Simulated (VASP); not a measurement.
# Cr (Im-3m) in VASP: a series of runs, part 2 of 2

VASP 6.6.1.

**4. Single point, LDA, collinear spin, ferromagnetic start**

This run uses another cell than the first one, of 11.99 Å³/atom.

Contents of INCAR:

```
  PREC = Accurate
  ENCUT = 500
  EDIFF = 1E-6
  ISMEAR = 0
  SIGMA = 0.05
  LREAL = F
  LASPH = T
  NELM = 200
  ALGO = Normal
  ISIF = 2
  LWAVE = F
  LCHARG = F
  ISPIN = 2
  MAGMOM = 2.1
  LORBIT = 11
  LMAXMIX = 4
  NBANDS = 16
  GGA_COMPAT = F
```

Contents of KPOINTS:

```
Automatic mesh
0
Gamma
  16 16 16
```

Contents of POSCAR:

```
Cr
1.0
   -1.4419500000      1.4419500000      1.4419500000
    1.4419500000     -1.4419500000      1.4419500000
    1.4419500000      1.4419500000     -1.4419500000
Cr
1
Direct
    0.0000000000      0.0000000000      0.0000000000
```

Potentials or basis: VASP PAW LDA potentials, release 64 (Cr_pv).

Run with:

```bash
$ cat potpaw_LDA.64/Cr_pv/POTCAR > POTCAR
$ mpirun -np 1 vasp_std > vasp.out
```

OUTCAR:

```text
PREC = Accurate
   ENCUT = 500
   EDIFF = 1E-6
   ISMEAR = 0
   LREAL = F
   LASPH = T
   NELM = 200
   ISIF = 2
   ISPIN = 2
   LORBIT = 11

 ion  position               nearest neighbor table
   1  0.000  0.000  0.000-

  LATTYP: Found a body centered cubic cell.
 ALAT       =     2.8839000000

  Lattice vectors:

 A1 = (  -1.4419500000,   1.4419500000,   1.4419500000)
 A2 = (   1.4419500000,  -1.4419500000,   1.4419500000)
[... 1121 lines left out ...]
  --------------------------------------------------------------------------------------
  -------------------------------------------------------------------------------------
  Total       -1.8433836     -1.8433836     -1.8433836      0.0000000      0.0000000      0.0000000
  in kB     -246.2723751   -246.2723751   -246.2723751      0.0000000      0.0000000      0.0000000
  external PRESSURE =    -246.2723751 kB  Pullay stress =       0.0000000 kB

 VOLUME and BASIS-vectors are now :
 -----------------------------------------------------------------------------
  energy-cutoff  :      500.00
  volume of cell :       11.99
      direct lattice vectors                 reciprocal lattice vectors
    -1.441950000  1.441950000  1.441950000     0.000000000  0.346752661  0.346752661
     1.441950000 -1.441950000  1.441950000     0.346752661  0.000000000  0.346752661
     1.441950000  1.441950000 -1.441950000     0.346752661  0.346752661  0.000000000

 POSITION                                       TOTAL-FORCE (eV/Angst)
 -----------------------------------------------------------------------------------
      0.00000      0.00000      0.00000         0.000000      0.000000     -0.000000
 -----------------------------------------------------------------------------------
    total drift:                                0.000000     -0.000000      0.000000

  FREE ENERGIE OF THE ION-ELECTRON SYSTEM (eV)
  ---------------------------------------------------
  free  energy   TOTEN  =       -10.5345677985 eV

  energy  without entropy=      -10.5333890101  energy(sigma->0) =      -10.53397840

 total charge

# of ion       s       p       d       tot
------------------------------------------
    1        0.416   6.378   4.189  10.983

 magnetization (x)

# of ion       s       p       d       tot
------------------------------------------
    1       -0.000  -0.000  -0.000  -0.000
```

stdout:

```text
POSCAR found type information on POSCAR Cr
 POSCAR found :  1 types and       1 ions
 scaLAPACK will be used
 LDA part: xc-table for (Slater(with rela. corr.)+CA(PZ))
 , standard interpolation
 POSCAR, INCAR and KPOINTS ok, starting setup
 FFT: planning ... GRIDC
 FFT: planning ... GRID_SOFT
 FFT: planning ... GRID
 WAVECAR not read
 entering main loop
```

It took 46 s on 1 thread of Intel Xeon 8481C, shared host; peak memory 0.15 GiB.

Results:

```yaml
Free_energy: -10.5346 eV
Pressure: -24.6 GPa
Band_gap_on_the_k_mesh: zero (filled and empty bands overlap)
Net_moment: 0.00 μB per cell
Valence_electrons_inside_the_program's_atomic_spheres: Cr 10.98
```

Levels at points of the mesh, in eV from the Fermi level:
Spin up:
| k point | band 4 | band 5 | band 6 | band 7 | band 8 | band 9 |
| --- | --- | --- | --- | --- | --- | --- |
| (0.00, 0.00, 0.00) | -7.60 | -0.82 | -0.82 | -0.82 | 1.08 | 1.08 |
| (0.50, 0.00, 0.00) | -4.20 | -2.29 | 1.09 | 1.17 | 1.39 | 2.76 |
| (0.50, 0.50, 0.50) | -4.07 | -4.07 | 2.39 | 2.39 | 2.39 | 5.36 |
Spin down:
| k point | band 4 | band 5 | band 6 | band 7 | band 8 | band 9 |
| --- | --- | --- | --- | --- | --- | --- |
| (0.00, 0.00, 0.00) | -7.60 | -0.82 | -0.82 | -0.82 | 1.08 | 1.08 |
| (0.50, 0.00, 0.00) | -4.20 | -2.29 | 1.09 | 1.17 | 1.39 | 2.76 |
| (0.50, 0.50, 0.50) | -4.07 | -4.07 | 2.39 | 2.39 | 2.39 | 5.36 |

Caveat: the cell stands under tension; the moments typed at the start vanished in this run.

**5. Single point, LDA, collinear spin, ferromagnetic start**

This run uses another cell than the first one, of 11.51 Å³/atom.

Contents of INCAR:

```
PREC = Accurate
ENCUT = 500
EDIFF = 1E-6
ISMEAR = 0
SIGMA = 0.05
LREAL = False
LASPH = True
NELM = 200
ALGO = Normal
ISIF = 2
LWAVE = False
LCHARG = True
ISPIN = 2
MAGMOM = 2.1
LORBIT = 11
LMAXMIX = 4
GGA = CA
LELF = True
LVHAR = True
NBANDS = 16
GGA_COMPAT = False
```

KPOINTS is that of step 4.

Contents of POSCAR:

```
Cr
1.0
   -1.4224618002      1.4224618002      1.4224618002
    1.4224618002     -1.4224618002      1.4224618002
    1.4224618002      1.4224618002     -1.4224618002
Cr
1
Direct
    0.0000000000      0.0000000000      0.0000000000
```

Run with:

```bash
$ cat potpaw_LDA.64/Cr_pv/POTCAR > POTCAR
$ mpirun -np 1 vasp_std > vasp.out
```

It took 26 s on 1 thread of Intel Xeon (Emerald Rapids), shared host; peak memory 0.15 GiB.

Results (log left out):

```yaml
Free_energy: -10.5953 eV
Pressure: -16.0 GPa
Band_gap_on_the_k_mesh: zero (filled and empty bands overlap)
Net_moment: 0.00 μB per cell
Valence_electrons_inside_the_program's_atomic_spheres: Cr 11.07
```

Levels at points of the mesh, in eV from the Fermi level:
Spin up:
```csv
k point,band 4,band 5,band 6,band 7,band 8,band 9
"(0.00, 0.00, 0.00)",-7.74,-0.87,-0.87,-0.87,1.13,1.13
"(0.50, 0.00, 0.00)",-4.40,-2.43,1.15,1.27,1.47,2.93
"(0.50, 0.50, 0.50)",-4.32,-4.32,2.53,2.53,2.53,5.38
```
Spin down:
```tsv
k point	band 4	band 5	band 6	band 7	band 8	band 9
(0.00, 0.00, 0.00)	-7.74	-0.87	-0.87	-0.87	1.13	1.13
(0.50, 0.00, 0.00)	-4.40	-2.43	1.15	1.27	1.47	2.93
(0.50, 0.50, 0.50)	-4.32	-4.32	2.53	2.53	2.53	5.38
```

Caveat: the cell stands under tension; the moments typed at the start vanished in this run.
